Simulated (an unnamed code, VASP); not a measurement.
## NbAl2C2 in VASP and in the unnamed code

INCAR

```
PREC     = Accurate       # precision mode
ENCUT    = 600            # plane-wave cutoff, eV
EDIFF    = 1E-6           # SCF threshold, eV
ISMEAR   = 0              # smearing method
SIGMA    = 0.1            # smearing width, eV
LREAL    = False          # projectors in reciprocal space
LASPH    = True           # aspherical terms in the spheres
NELM     = 100            # most SCF steps
ALGO     = Normal         # electronic algorithm
ISIF     = 3              # what is computed and relaxed
LWAVE    = False          # write WAVECAR
LCHARG   = False          # write CHGCAR
GGA      = PE             # functional
IBRION   = 2              # ionic algorithm
NSW      = 90             # ionic steps
EDIFFG   = -0.04          # ionic threshold
```

Contents of KPOINTS:

```
regular mesh
0
Gamma
  6 6 4
```

Contents of POSCAR:

```
NbAl2C2
1.0
    3.4901982800      0.0000000000      0.0000000000
   -1.7450991400      3.0226003700      0.0000000000
    0.0000000000      0.0000000000      6.8994612600
Al Nb C
2 1 2
Direct
    0.3333333300      0.6666666700      0.0000000000
    0.6666666700      0.3333333300      0.0000000000
    0.0000000000      0.0000000000      0.5000000000
    0.0000000000      0.0000000000      0.9019414100
    0.0000000000      0.0000000000      0.0980585900
```

Input for the unnamed code:

```yaml
crystal:
  lattice:
    - [3.49019828, 0.0, 0.0]
    - [-1.74509914, 3.02260037, 0.0]
    - [0.0, 0.0, 6.89946126]
  atoms:
    - { symbol: Al, position: [0.33333333, 0.66666667, 0.0] }
    - { symbol: Al, position: [0.66666667, 0.33333333, 0.0] }
    - { symbol: Nb, position: [0.0, 0.0, 0.5] }
    - { symbol: C, position: [0.0, 0.0, 0.90194141] }
    - { symbol: C, position: [0.0, 0.0, 0.09805859] }
basis:
  ecutwfc: 420
kpoints:
  mp_grid: { grid: [6, 6, 4] }
hamiltonian:
  xc: pbe
scf:
  occupations: { method: gaussian, width: 0.1 }
  lower_state_search: "off"
output:
  forces: true
  stress: true
  eigenvalues: true
relax:
  adjacent_minimum: "off"
  f_tol: 0.04
  max_steps: 70
  cell: { stress_tol: 0.4 }
```

Alike in both runs: task relaxation of cell and atoms; functional PBE; k mesh 6 × 6 × 4; occupations gaussian, width 0.1 eV; no spin polarisation.

```csv
,VASP,unnamed code
version,VASP 6.6.1,unnamed code
potentials or method,"VASP PAW PBE potentials, release 64 (Al, Nb_sv, C), cutoff 600 eV","scalar-relativistic, plane waves, PAW"
valence electrons in the cell,27,27
```

VASP gave:

| Property | Result |
| --- | --- |
| gap on the k mesh at the Fermi level, each at its own relaxed structure (eV) | none |
| relaxed volume (Å³/atom) | 17.88 |
| relaxed cell length with the largest relative difference (Å) | 4.370 |

Problem. Estimate the unnamed code's values.

Solution. gap on the k mesh at the Fermi level, each at its own relaxed structure (eV): none; relaxed volume (Å³/atom): 18.08; relaxed cell length with the largest relative difference (Å): 4.397.

A gap of «none» marks a metal or a gap that the smearing closes.

Noted on VASP's run: the volume moved by over 15 %.

Time and hardware:

- unnamed code: 9.8 s of wall time on 1 thread of an AMD EPYC 9R45 (Zen 5), started by `dft run input.yaml --threads 1 --pin off --max-ram 2560MiB --backend cpu --events-out ev --progress --plain --runs-dir out`.

Each time is that of a single run on a shared host, so it is rough. The unnamed code's time covers its whole relaxation, of 14 steps. The unnamed code was a development build.
